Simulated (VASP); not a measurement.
A run of VASP 6.6.1 is set up as follows.

File INCAR:

```
ALGO = Normal
EDIFF = 1E-6
ENCUT = 500
GGA = RE
GGA_COMPAT = F
ISIF = 2
ISMEAR = -1
LASPH = T
LCHARG = T
LELF = T
LREAL = F
LVHAR = T
LWAVE = F
NBANDS = 12
NELM = 120
PREC = Accurate
SIGMA = 0.05
```

File KPOINTS:

```
k-points
0
Gamma
  6 6 6
```

POSCAR

```
Nb
1.0
   -1.6639500000      1.6639500000      1.6639500000
    1.6639500000     -1.6639500000      1.6639500000
    1.6639500000      1.6639500000     -1.6639500000
Nb
1
Direct
    0.0000000000      0.0000000000      0.0000000000
```

Potentials or basis: VASP PAW PBE potentials, release 64 (Nb_sv).

Run with:

```bash
$ cat potpaw_PBE.64/Nb_sv/POTCAR > POTCAR
$ mpirun -np 1 vasp_std > vasp.out
```

Problem. What does it give for the pressure?

Solution. -3.6 GPa.

Problem. What does it give for the band gap on the k mesh?

Solution. Zero (an odd number of electrons rules out a gap without spin polarisation).

Caveat: the k points lie up to 0.45 Å⁻¹ apart, too coarse for converged energies and pressures of a metal; the PAW data sets were made with another functional, which shifts forces and pressure a little.

The revPBE single point behind this took 6.2 s of wall time on one MPI rank of Intel Xeon 8259CL. The host was shared, so the time is rough.
